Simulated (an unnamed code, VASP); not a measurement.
Fe2Ge: VASP beside the unnamed code

File INCAR:

```
PREC     = Accurate       # precision mode
ENCUT    = 520            # plane-wave cutoff, eV
EDIFF    = 1E-6           # SCF threshold, eV
ISMEAR   = -1             # smearing method
SIGMA    = 0.05           # smearing width, eV
LREAL    = False          # projectors in reciprocal space
LASPH    = True           # aspherical terms in the spheres
NELM     = 150            # most SCF steps
ALGO     = Normal         # electronic algorithm
ISIF     = 2              # what is computed and relaxed
LWAVE    = False          # write WAVECAR
LCHARG   = True           # write CHGCAR
ISPIN    = 2              # spin polarisation
MAGMOM   = 0 3 3          # initial moments
LORBIT   = 11             # projections on sites
LMAXMIX  = 4              # l up to which the mixer works
GGA      = PS             # functional
LELF     = True           # ELF
LVHAR    = True         
NBANDS   = 26             # bands
```

Contents of KPOINTS:

```
Automatic mesh
0
Gamma
  7 7 10
```

File POSCAR:

```
Fe2Ge
1.0
    4.1636340796      0.0000000000      0.0000000000
   -2.0818170398      3.6058128850      0.0000000000
    0.0000000000      0.0000000000      2.6264660000
Ge Fe
1 2
Direct
    0.0042280000     -0.0022510000     -0.0070490000
    0.3412070000      0.6679740000      0.4910000000
    0.6738800000      0.3464490000      0.5076670000
```

The input input.yaml:

```yaml
crystal:
  lattice:
    - [4.1636340796, 0.0, 0.0]
    - [-2.0818170398, 3.605812885, 0.0]
    - [0.0, 0.0, 2.626466]
  atoms:
    - { symbol: Ge, position: [0.004228, -0.002251, -0.007049] }
    - { symbol: Fe, position: [0.341207, 0.667974, 0.491], spin: 3.0 }
    - { symbol: Fe, position: [0.67388, 0.346449, 0.507667], spin: 3.0 }
hamiltonian:
  xc: pbesol
  pseudopotentials: { kind: paw }
magnetization:
  spin_polarized: true
kpoints:
  mp_grid: { grid: [7, 7, 10] }
scf:
  occupations: { method: fermi_dirac, width: 0.05 }
output:
  forces: true
  stress: true
  eigenvalues: true
```

Change from the starting cell: atoms moved at random, drawn with an rms of 0.05 Å.

Alike in both runs: task single point; functional PBEsol; k mesh 7 × 7 × 10; occupations fermi-dirac, width 0.05 eV; collinear spin.

|  | VASP | unnamed code |
| --- | --- | --- |
| version | VASP 6.6.1 | unnamed code |
| potentials or method | VASP PAW PBE potentials, release 64 (Ge_d, Fe) | unnamed-code PAW |
| plane-wave cutoff (eV) | 520 | 420 |
| valence electrons in the cell | 30 | 46 |

The unnamed code gave:

```
gap on the k mesh at the Fermi level (eV)                     : none
pressure (GPa)                                                : -7.0
traceless stress, the component that is largest in VASP (GPa) : -1.14
rms of the force components (eV/Å)                            : 0.215
net moment per atom (μB)                                      : 1.68
size of the moment on the site where the two differ most (μB) : 2.43
```

Question: What did VASP give for the same quantities?

Answer: gap on the k mesh at the Fermi level (eV): none; pressure (GPa): -7.0; traceless stress, the component that is largest in VASP (GPa): -1.16; rms of the force components (eV/Å): 0.212; net moment per atom (μB): 1.67; size of the moment on the site where the two differ most (μB): 2.46.

VASP's potentials were made for PBE, not for PBEsol. Site moments also hang on the region over which each program counts them. Atom by atom the forces differ by 0.003 eV/Å (rms over components). A gap of «none» marks a metal or a gap that the smearing closes. VASP's potentials hold 30 valence electrons a cell and the unnamed code's 46, so a difference there can come from the potentials and not from the codes.

Time and hardware:

|  | VASP | unnamed code |
| --- | --- | --- |
| wall time | not given | 65 s |
| run on | 1 core | 1 thread |
| processor | Intel Xeon 6975P-C (Granite Rapids) | Intel Xeon at 2.3 GHz |
| launch command | `mpirun -np 1 vasp_std > vasp.out` | `dft run input.yaml --threads 1 --pin off --max-ram 3584MiB --backend cpu --events-out ev --progress --plain --runs-dir out` |

Each run was timed once on a shared host, so it is rough. A time includes anything else that the run computed. The unnamed code was a development build. These times show the scale of the cost.
